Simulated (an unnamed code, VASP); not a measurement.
# One calculation of CaH3, two programs

The input INCAR:

```
ALGO = Normal
EDIFF = 1E-6
ENCUT = 520
GGA = PE
ISIF = 2
ISMEAR = 0
LASPH = T
LCHARG = F
LREAL = F
LWAVE = F
NBANDS = 23
NELM = 80
PREC = Accurate
SIGMA = 0.1
```

Contents of KPOINTS:

```
k-points
0
Gamma
  4 4 4
```

Contents of POSCAR:

```
CaH3
1.0
    6.2341867200      0.0000000000      0.0000000000
    0.0000000000      6.2341867200      0.0000000000
    0.0000000000      0.0000000000      4.4082357000
Ca H
2 6
Direct
    0.5000000000      0.5000000000      0.0000000000
    0.0000000000      0.0000000000      0.0000000000
    0.7925657900      0.2925657900      0.0000000000
    0.7074342100      0.7925657900      0.0000000000
    0.5000000000      0.5000000000      0.5000000000
    0.2074342100      0.7074342100      0.0000000000
    0.2925657900      0.2074342100      0.0000000000
    0.0000000000      0.0000000000      0.5000000000
```

Input for the unnamed code:

```yaml
crystal:
  lattice:
    - [6.23418672, 0.0, 0.0]
    - [0.0, 6.23418672, 0.0]
    - [0.0, 0.0, 4.4082357]
  atoms:
    - { symbol: Ca, position: [0.5, 0.5, 0.0] }
    - { symbol: Ca, position: [0.0, 0.0, 0.0] }
    - { symbol: H, position: [0.79256579, 0.29256579, 0.0] }
    - { symbol: H, position: [0.70743421, 0.79256579, 0.0] }
    - { symbol: H, position: [0.5, 0.5, 0.5] }
    - { symbol: H, position: [0.20743421, 0.70743421, 0.0] }
    - { symbol: H, position: [0.29256579, 0.20743421, 0.0] }
    - { symbol: H, position: [0.0, 0.0, 0.5] }
basis:
  ecutwfc: 420
kpoints:
  mp_grid: { grid: [4, 4, 4] }
hamiltonian:
  xc: pbe
scf:
  occupations: { method: gaussian, width: 0.1 }
  lower_state_search: "off"
output:
  forces: true
  stress: true
  eigenvalues: true
```

Alike in both runs: task single point; functional PBE; k mesh 4 × 4 × 4; occupations gaussian, width 0.1 eV; no spin polarisation.

|  | VASP | unnamed code |
| --- | --- | --- |
| version | VASP 6.6.1 | unnamed code |
| potentials or method | VASP PAW PBE potentials, release 64 (Ca_sv, H) | scalar-relativistic, plane waves, PAW |
| plane-wave cutoff (eV) | 520 | 420 |
| valence electrons in the cell | 26 | 26 |

The unnamed code gave:

| Quantity | Value |
| --- | --- |
| gap on the k mesh at the Fermi level (eV) | none |
| pressure (GPa) | -0.6 |
| traceless stress, the component that is largest in VASP (GPa) | 0.41 |
| rms of the force components (eV/Å) | 0.021 |

Problem. What did VASP give for the same quantities?

Solution. gap on the k mesh at the Fermi level (eV): none; pressure (GPa): -0.6; traceless stress, the component that is largest in VASP (GPa): 0.42; rms of the force components (eV/Å): 0.021.

Atom by atom the forces differ by 0.001 eV/Å (rms over components). A gap of «none» marks a metal or a gap that the smearing closes. The functional is the same, so the differences come from potentials, cutoffs and numerics.

Run times:

- unnamed code: 4.9 s of wall time on 1 thread of an Arm Neoverse V1, started by `dft run input.yaml --threads 1 --pin off --max-ram 2048MiB --backend cpu --events-out ev --progress --plain --runs-dir out`.

Each time is that of a single run on a host shared with other jobs, which can slow it. A run may also have computed things that aren't shown. The unnamed code was a development build. These times show the scale of the cost.
